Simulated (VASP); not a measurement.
# Zn (Pm-3m) in VASP: a series of runs

The runs below take Zn through single point, with PBEsol.

All numbers are computed with VASP 6.6.1; they aren't measurements. Logs are shortened: lines on timing, memory, paths and dates and some standing lists are left out, and cuts for length are marked.

### Step 1. The cell of the first run

It takes space group Pm-3m (No. 221, cubic). The conventional cell has a = 2.564 Å, b = 2.564 Å, c = 2.564 Å, α = 90.00°, β = 90.00°, γ = 90.00°. Within 3.4 Å of Zn (site symmetry m-3m) lie 6 Zn at 2.56 Å.

This isn't the form of Zn at room conditions, which is hcp.

### Step 2. Single point, PBEsol

Input file INCAR:

```
ALGO = Normal
EDIFF = 1E-6
ENCUT = 500
GGA = PS
GGA_COMPAT = F
ISIF = 2
ISMEAR = 0
LASPH = T
LCHARG = F
LREAL = F
LWAVE = F
NBANDS = 12
NELM = 120
PREC = Accurate
SIGMA = 0.05
```

Input file KPOINTS:

```
k-points
0
Gamma
  17 17 17
```

Input file POSCAR:

```
Zn
1.0
    2.5642761162      0.0000000000      0.0000000000
    0.0000000000      2.5642761162      0.0000000000
    0.0000000000      0.0000000000      2.5642761162
Zn
1
Direct
    0.0000000000      0.0000000000      0.0000000000
```

Potentials or basis: VASP PAW PBE potentials, release 64 (Zn).

Command:

```
$ cat potpaw_PBE.64/Zn/POTCAR > POTCAR
$ mpirun -np 1 vasp_std > vasp.out
```

OUTCAR:

```text
EDIFF = 1E-6
   ENCUT = 500
   GGA = PS
   ISIF = 2
   ISMEAR = 0
   LASPH = T
   LREAL = F
   NELM = 120
   PREC = Accurate

 ion  position               nearest neighbor table
   1  0.000  0.000  0.000-

  LATTYP: Found a simple cubic cell.
 ALAT       =     2.5642761162

  Lattice vectors:

 A1 = (   2.5642761162,   0.0000000000,   0.0000000000)
 A2 = (   0.0000000000,   2.5642761162,   0.0000000000)
 A3 = (   0.0000000000,   0.0000000000,   2.5642761162)

Analysis of symmetry for initial positions (statically):
=====================================================================
 Subroutine PRICEL returns:
 Original cell was already a primitive cell.

 Routine SETGRP: Setting up the symmetry group for a
 simple cubic supercell.

 Subroutine GETGRP returns: Found 48 space group operations
 (whereof 48 operations were pure point group operations)
 out of a pool of 48 trial point group operations.

The static configuration has the point symmetry O_h .

Analysis of symmetry for dynamics (positions and initial velocities):
=====================================================================
 Subroutine PRICEL returns:
 Original cell was already a primitive cell.

 Routine SETGRP: Setting up the symmetry group for a
 simple cubic supercell.

 Subroutine GETGRP returns: Found 48 space group operations
 (whereof 48 operations were pure point group operations)
 out of a pool of 48 trial point group operations.

The dynamic configuration has the point symmetry O_h .

 Subroutine INISYM returns: Found 48 space group operations
 (whereof 48 operations are pure point group operations),
 and found     1 'primitive' translations

----------------------------------------------------------------------------------------

                                     Primitive cell

  volume of cell :      16.8614

  direct lattice vectors                    reciprocal lattice vectors
     2.564276116  0.000000000  0.000000000     0.389973605  0.000000000  0.000000000
     0.000000000  2.564276116  0.000000000     0.000000000  0.389973605  0.000000000
     0.000000000  0.000000000  2.564276116     0.000000000  0.000000000  0.389973605

  length of vectors
     2.564276116  2.564276116  2.564276116     0.389973605  0.389973605  0.389973605

  position of ions in fractional coordinates (direct lattice)
     0.000000000  0.000000000  0.000000000

  ion indices of the primitive-cell ions
   primitive index   ion index
                 1           1

----------------------------------------------------------------------------------------

 KPOINTS: k-points

Automatic generation of k-mesh.
 Grid dimensions read from file:
 generate k-points for:   17   17   17

 Generating k-lattice:

  Cartesian coordinates                     Fractional coordinates (reciprocal lattice)
     0.022939624  0.000000000  0.000000000     0.058823529  0.000000000  0.000000000
     0.000000000  0.022939624  0.000000000     0.000000000  0.058823529  0.000000000
     0.000000000  0.000000000  0.022939624     0.000000000  0.000000000  0.058823529

  Length of vectors
     0.022939624  0.022939624  0.022939624

  Shift w.r.t. Gamma in fractional coordinates (k-lattice)
     0.000000000  0.000000000  0.000000000

 Subroutine IBZKPT returns following result:
 ===========================================

 Found    165 irreducible k-points:

 Following reciprocal coordinates:
            Coordinates               Weight
  0.000000  0.000000  0.000000      1.000000
  0.058824  0.000000  0.000000      6.000000
  0.117647  0.000000  0.000000      6.000000
  0.176471  0.000000  0.000000      6.000000
  0.235294  0.000000  0.000000      6.000000
  0.294118  0.000000  0.000000      6.000000
[... 16 lines left out ...]
  0.411765  0.117647  0.000000     24.000000
  0.470588  0.117647  0.000000     24.000000
 [... further k-points ...]
   k-points           NKPTS =    165   k-points in BZ     NKDIM =    165   number of bands    NBANDS=     12
   number of dos      NEDOS =    301   number of ions     NIONS =      1
   total plane-waves  NPLWV =   8000
   dimension x,y,z NGX =    20 NGY =   20 NGZ =   20
   dimension x,y,z NGXF=    40 NGYF=   40 NGZF=   40
   ions per type =               1
   NGX,Y,Z   is equivalent  to a cutoff of  12.97, 12.97, 12.97 a.u.
   NGXF,Y,Z  is equivalent  to a cutoff of  25.93, 25.93, 25.93 a.u.
 SYSTEM =  unknown system
   PREC   = accura    normal or accurate (medium, high low for compatibility)
   ISTART =      0    job   : 0-new  1-cont  2-samecut
   ICHARG =      2    charge: 1-file 2-atom 10-const
   ISPIN  =      1    spin polarized calculation?
   LNONCOLLINEAR =      F non collinear calculations
   LSORBIT =      F    spin-orbit coupling
   LASPH  =      T    aspherical Exc in radial PAW
   ENCUT  =  500.0 eV  36.75 Ry    6.06 a.u.   4.68  4.68  4.68*2*pi/ulx,y,z
   NELM   =    120;   NELMIN=  2; NELMDL= -5     # of ELM steps
   EDIFF  = 0.1E-05   stopping-criterion for ELM
   LREAL  =      F    real-space projection
   EDIFFG = 0.1E-04   stopping-criterion for IOM
   NSW    =      0    number of steps for IOM
   IBRION =     -1    ionic relax: 0-MD 1-quasi-New 2-CG
   NFREE  =      0    steps in history (QN), initial steepest desc. (CG)
   ISIF   =      2    stress and relaxation
   ISYM   =      2    0-nonsym 1-usesym 2-fastsym
   POTIM  = 0.5000    time-step for ionic-motion
   TEBEG  =    0.0;   TEEND  =   0.0 temperature during run
   PSTRESS=    0.0 pullay stress
   NELECT =      12.0000    total number of electrons
   NUPDOWN=      -1.0000    fix difference up-down
   EMIN   =  10.00;   EMAX   =-10.00  energy-range for DOS
   EFERMI =   0.00;   METHOD = LEGACY
   ISMEAR =     0;   SIGMA  =   0.05  broadening in eV -4-tet -1-fermi 0-gaus
   EFERMI_NEDOS =   21; number of points for ismear=-14 and -15
   IALGO  =     38    algorithm
   IMIX   =      4    mixing-type and parameters
     AMIX     =   0.40;   BMIX     =  1.00
     AMIX_MAG =   1.60;   BMIX_MAG =  1.00
  volume/ion in A,a.u.               =      16.86       113.79
  Fermi-wavevector in a.u.,A,eV,Ry     =   1.461629  2.762078 29.066930  2.136359
  Thomas-Fermi vector in A             =   2.577938
   LORBIT       =      0    0 simple, 1 ext, 2 COOP (PROOUT), +10 PAW based schemes
   GGA     = PS    functional components
   LHFCALC =     F    Hartree Fock is set to
   AEXX    =    0.0000 exact exchange contribution
   IVDW    =     0    specifies the selected vdW correction
   LEPSILON=     F    determine dielectric tensor
   LRPA    =     F    only Hartree local field effects (RPA)
 non-spin polarized calculation
 Gauss-broadening in eV      SIGMA  =   0.05
  energy-cutoff  :      500.00
  volume of cell :       16.86
 maximum number of plane-waves:       449
 NGX is ok and might be reduce to    20

 number of electron      11.9999979 magnetization

 Free energy of the ion-electron system (eV)
  ---------------------------------------------------
  ext. energy  EPLUGINS =         0.00000000
  ---------------------------------------------------
  free energy    TOTEN  =        -1.29521931 eV

  energy without entropy =       -1.29465350  energy(sigma->0) =       -1.29493640

 E-fermi :   2.0284     XC(G=0): -11.1063

 val. band max:        2.0170152882   @ k =   0.4706   0.2941   0.2941
 cond. band min:       2.0298037780   @ k =   0.4118   0.1176   0.1176
 fundamental gap:      0.0127884898
 Fermi energy:         2.0283610823

 k-point     1 :       0.0000    0.0000    0.0000
  band No.  band energies     occupation
      1      -7.4355      2.00000
      2      -6.0420      2.00000
      3      -6.0420      2.00000
      4      -4.7139      2.00000
      5      -4.7139      2.00000
      6      -4.7139      2.00000
      7      14.8849      0.00000
      8      14.8849      0.00000
      9      14.8849      0.00000
     10      17.8527      0.00000
     11      17.8527      0.00000
     12      20.8760      0.00000

 k-point     2 :       0.0588    0.0000    0.0000
  band No.  band energies     occupation
      1      -7.3547      2.00000
      2      -6.0372      2.00000
      3      -6.0183      2.00000
      4      -4.7276      2.00000
      5      -4.7276      2.00000
      6      -4.7128      2.00000
      7      13.5367      0.00000
      8      14.9801      0.00000
      9      14.9801      0.00000
     10      17.9110      0.00000
     11      18.8606      0.00000
     12      21.3946      0.00000

 k-point     3 :       0.1176    0.0000    0.0000
  band No.  band energies     occupation
      1      -7.1195      2.00000
      2      -6.0233      2.00000
      3      -5.9421      2.00000
      4      -4.7663      2.00000
      5      -4.7663      2.00000
      6      -4.7096      2.00000
      7      11.3531      0.00000
      8      15.2633      0.00000
      9      15.2633      0.00000
     10      18.0867      0.00000
     11      19.7134      0.00000
     12      23.2557      0.00000
[... 286 lines left out ...]
 k-point    23 :       0.4118    0.1176    0.0000
  band No.  band energies     occupation
      1      -5.8769      2.00000
      2      -5.6972      2.00000
      3      -5.2314      2.00000
      4      -5.0645      2.00000
      5      -4.7305      2.00000
      6      -2.5659      2.00000
      7       1.7183      2.00000
      8      15.2813      0.00000
      9      19.3124      0.00000
     10      19.4521      0.00000
     11      21.7439      0.00000
     12      25.1633      0.00000

 k-point    24 :       0.4706    0.1176    0.0000
  band No.  band energies     occupation
      1      -5.8609      2.00000
      2      -5.6613      2.00000
      3      -5.2570      2.00000
      4      -5.0889      2.00000
      5      -4.7280      2.00000
      6      -1.2969      2.00000
      7       0.1342      2.00000
      8      16.2132      0.00000
      9      18.2897      0.00000
     10      20.0220      0.00000
     11      22.3039      0.00000
     12      24.1748      0.00000

 [... further k-points ...]

------------------------ aborting loop because EDIFF is reached ----------------------------------------

  FORCE on cell =-STRESS in cart. coord.  units (eV):
  Direction    XX          YY          ZZ          XY          YZ          ZX
  --------------------------------------------------------------------------------------
  -------------------------------------------------------------------------------------
  Total        0.0432032      0.0432032      0.0432032     -0.0000000      0.0000000     -0.0000000
  in kB        4.1051787      4.1051787      4.1051787     -0.0000000      0.0000000     -0.0000000
  external PRESSURE =       4.1051787 kB  Pullay stress =       0.0000000 kB

 VOLUME and BASIS-vectors are now :
 -----------------------------------------------------------------------------
  energy-cutoff  :      500.00
  volume of cell :       16.86
      direct lattice vectors                 reciprocal lattice vectors
     2.564276116  0.000000000  0.000000000     0.389973605  0.000000000  0.000000000
     0.000000000  2.564276116  0.000000000     0.000000000  0.389973605  0.000000000
     0.000000000  0.000000000  2.564276116     0.000000000  0.000000000  0.389973605

 POSITION                                       TOTAL-FORCE (eV/Angst)
 -----------------------------------------------------------------------------------
      0.00000      0.00000      0.00000         0.000000      0.000000      0.000000
 -----------------------------------------------------------------------------------
    total drift:                                0.000000      0.000000      0.000000

  FREE ENERGIE OF THE ION-ELECTRON SYSTEM (eV)
  ---------------------------------------------------
  free  energy   TOTEN  =        -1.2952193079 eV

  energy  without entropy=       -1.2946534998  energy(sigma->0) =       -1.29493640
```

It took 40 s on 1 thread of Intel Xeon (Emerald Rapids), shared host; peak memory 0.14 GiB.

Results:

| Item | Value |
| --- | --- |
| Free energy | -1.2952 eV |
| Pressure | 0.4 GPa |
| Band gap on the k mesh | zero (bands 6 and 7 overlap by 7.43 eV) |

Caveat: the PAW data sets were made with another functional, which shifts forces and pressure a little.

### Step 3. Single point, PBEsol

Input file INCAR:

```
SYSTEM = Zn
PREC = Accurate ; ENCUT = 500
EDIFF = 1E-6 ; ISMEAR = -1
SIGMA = 0.05 ; LREAL = .False.
LASPH = .True. ; NELM = 120
ALGO = Normal ; ISIF = 2
LWAVE = .False. ; LCHARG = .True.
GGA = PS ; LELF = .True.
LVHAR = .True. ; NBANDS = 12
GGA_COMPAT = .False.
```

Input file KPOINTS:

```
Automatic mesh
0
Gamma
  17 17 17
  0 0 0
```

POSCAR is that of step 2.

Potentials or basis: VASP PAW PBE potentials, release 64 (Zn).

Command:

```
$ cat potpaw_PBE.64/Zn/POTCAR > POTCAR
$ mpirun -np 1 vasp_std > vasp.out
```

OUTCAR:

```text
SYSTEM = Zn
   PREC = Accurate
   ENCUT = 500
   EDIFF = 1E-6
   ISMEAR = -1
   LREAL = .False.
   LASPH = .True.
   NELM = 120
   ISIF = 2
   GGA = PS

 ion  position               nearest neighbor table
   1  0.000  0.000  0.000-

  LATTYP: Found a simple cubic cell.
 ALAT       =     2.5642761162

  Lattice vectors:

 A1 = (   2.5642761162,   0.0000000000,   0.0000000000)
 A2 = (   0.0000000000,   2.5642761162,   0.0000000000)
 A3 = (   0.0000000000,   0.0000000000,   2.5642761162)

Analysis of symmetry for initial positions (statically):
=====================================================================
 Subroutine PRICEL returns:
 Original cell was already a primitive cell.

 Routine SETGRP: Setting up the symmetry group for a
 simple cubic supercell.

 Subroutine GETGRP returns: Found 48 space group operations
 (whereof 48 operations were pure point group operations)
 out of a pool of 48 trial point group operations.

The static configuration has the point symmetry O_h .

Analysis of symmetry for dynamics (positions and initial velocities):
[... 167 lines left out ...]
      2      -6.0423      2.00000
      3      -6.0423      2.00000
      4      -4.7141      2.00000
      5      -4.7141      2.00000
      6      -4.7141      2.00000
      7      14.8847      0.00000
      8      14.8847      0.00000
      9      14.8847      0.00000
     10      17.8526      0.00000
     11      17.8526      0.00000
     12      20.8757      0.00000
[... 331 lines left out ...]
 k-point    24 :       0.4706    0.1176    0.0000
  band No.  band energies     occupation
      1      -5.8611      2.00000
      2      -5.6615      2.00000
      3      -5.2572      2.00000
      4      -5.0891      2.00000
      5      -4.7282      2.00000
      6      -1.2971      2.00000
      7       0.1340      2.00000
      8      16.2130      0.00000
      9      18.2896      0.00000
     10      20.0218      0.00000
     11      22.3037      0.00000
     12      24.1747      0.00000

 [... further k-points ...]

------------------------ aborting loop because EDIFF is reached ----------------------------------------

  FORCE on cell =-STRESS in cart. coord.  units (eV):
  Direction    XX          YY          ZZ          XY          YZ          ZX
  --------------------------------------------------------------------------------------
  -------------------------------------------------------------------------------------
  Total        0.0415647      0.0415647      0.0415647      0.0000000     -0.0000000     -0.0000000
  in kB        3.9494926      3.9494926      3.9494926      0.0000000     -0.0000000     -0.0000000
  external PRESSURE =       3.9494926 kB  Pullay stress =       0.0000000 kB

 VOLUME and BASIS-vectors are now :
 -----------------------------------------------------------------------------
  energy-cutoff  :      500.00
  volume of cell :       16.86
      direct lattice vectors                 reciprocal lattice vectors
     2.564276116  0.000000000  0.000000000     0.389973605  0.000000000  0.000000000
     0.000000000  2.564276116  0.000000000     0.000000000  0.389973605  0.000000000
     0.000000000  0.000000000  2.564276116     0.000000000  0.000000000  0.389973605

 POSITION                                       TOTAL-FORCE (eV/Angst)
 -----------------------------------------------------------------------------------
      0.00000      0.00000      0.00000         0.000000      0.000000      0.000000
 -----------------------------------------------------------------------------------
    total drift:                               -0.000000      0.000000      0.000000

  FREE ENERGIE OF THE ION-ELECTRON SYSTEM (eV)
  ---------------------------------------------------
  free  energy   TOTEN  =        -1.2965683312 eV

  energy  without entropy=       -1.2934769263  energy(sigma->0) =       -1.29502263
```

OSZICAR:

```text
N       E                     dE             d eps       ncg     rms          rms(c)
DAV:   1     0.420308728037E+02    0.42031E+02   -0.63204E+03  4108   0.148E+03
DAV:   2    -0.404694792319E-01   -0.42071E+02   -0.40043E+02  4104   0.210E+02
DAV:   3    -0.141800443070E+01   -0.13775E+01   -0.13755E+01  4584   0.377E+01
DAV:   4    -0.142169887307E+01   -0.36944E-02   -0.36943E-02  4328   0.194E+00
DAV:   5    -0.142170210215E+01   -0.32291E-05   -0.32292E-05  4548   0.554E-02    0.251E+00
DAV:   6    -0.130577683105E+01    0.11593E+00   -0.64009E-01  4716   0.158E+01    0.179E+00
DAV:   7    -0.129946069100E+01    0.63161E-02   -0.13837E-02  4348   0.223E+00    0.905E-01
DAV:   8    -0.129658002576E+01    0.28807E-02   -0.13281E-03  4960   0.427E-01    0.260E-02
DAV:   9    -0.129656754068E+01    0.12485E-04   -0.99087E-05  5808   0.145E-01    0.193E-02
DAV:  10    -0.129656833119E+01   -0.79050E-06   -0.52643E-06  4184   0.323E-02
   1 F= -.12965683E+01 E0= -.12950226E+01  d E =-.309140E-02
```

stdout:

```text
POSCAR found type information on POSCAR Zn
 POSCAR found :  1 types and       1 ions
 scaLAPACK will be used
 -----------------------------------------------------------------------------
|                                                                             |
|                                                                             |
|     You enforced a specific xc type in the INCAR file but a different       |
|     I HOPE YOU KNOW WHAT YOU ARE DOING!                                     |
|                                                                             |
 -----------------------------------------------------------------------------

 LDA part: xc-table for (Slater+PW92), standard interpolation
 POSCAR, INCAR and KPOINTS ok, starting setup
 FFT: planning ... GRIDC
 FFT: planning ... GRID_SOFT
 FFT: planning ... GRID
 WAVECAR not read
 entering main loop
```

Run time: 10 s. Hardware: 1 thread of Intel Xeon 8481C, shared host; peak memory 0.14 GiB.

What came out:

```yaml
Free_energy: -1.2966 eV
Pressure: 0.4 GPa
Band_gap_on_the_k_mesh: zero (bands 6 and 7 overlap by 7.43 eV)
```

Caveat: the PAW data sets were made with another functional, which shifts forces and pressure a little.

The gap in the log of VASP goes by the Fermi energy; the results here count the filled bands.